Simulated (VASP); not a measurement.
Write the native input for VASP 6.6.1 that does the following.

- Task: single point
- Functional: PBE
- Potentials or basis: VASP PAW PBE potentials, release 64 (Hf_pv, Si, W_sv)
- Cutoff: 500 eV
- k mesh: 8 × 8 × 8
- Occupations: gaussian, width 0.1 eV
- Spin: no spin polarisation
- Dipole correction: no
- Further INCAR settings: ALGO = Normal; EDIFF = 1e-06; NBANDS = 26

The structure of HfSi3W lies in POSCAR:

```
HfSi3W
1.0
   -1.7218312177      1.7218312177      6.6350366031
    1.7218312177     -1.7218312177      6.6350366031
    1.7218312177      1.7218312177     -6.6350366031
Hf Si W
1 3 1
Direct
    0.6109907063      0.6109907063      0.0000000000
    0.0133436204      0.0133436204      0.0000000000
    0.8214600560      0.8214600560      0.0000000000
    0.4232226863      0.4232226863      0.0000000000
    0.2429925710      0.2429925710      0.0000000000
```

The cell was generated, and may not be a known phase.

One way to write it, as run:

INCAR

```
  PREC = Accurate
  ENCUT = 500
  EDIFF = 1E-6
  ISMEAR = 0
  SIGMA = 0.1
  LREAL = F
  LASPH = T
  NELM = 120
  ALGO = Normal
  ISIF = 2
  LWAVE = F
  LCHARG = F
  GGA = PE
  NBANDS = 26
  GGA_COMPAT = F
```

KPOINTS

```
regular mesh
0
Gamma
  8 8 8
```

Potentials or basis: VASP PAW PBE potentials, release 64 (Hf_pv, Si, W_sv).

The run is started by

```console
$ cat potpaw_PBE.64/Hf_pv/POTCAR potpaw_PBE.64/Si/POTCAR potpaw_PBE.64/W_sv/POTCAR > POTCAR
$ mpirun -np 1 vasp_std > vasp.out
```

It gave:

```json
{
  "Pressure": "0.3 GPa",
  "Largest force": "0.258 eV/Å",
  "Band gap on the k mesh": "zero (bands 18 and 19 overlap by 0.50 eV)"
}
```

Caveat: spin-orbit coupling is left out, which moves the levels of the heavy elements.

Wall time 7.9 min on 1 thread of Intel Xeon 8481C (shared host), peak memory 0.45 GiB.
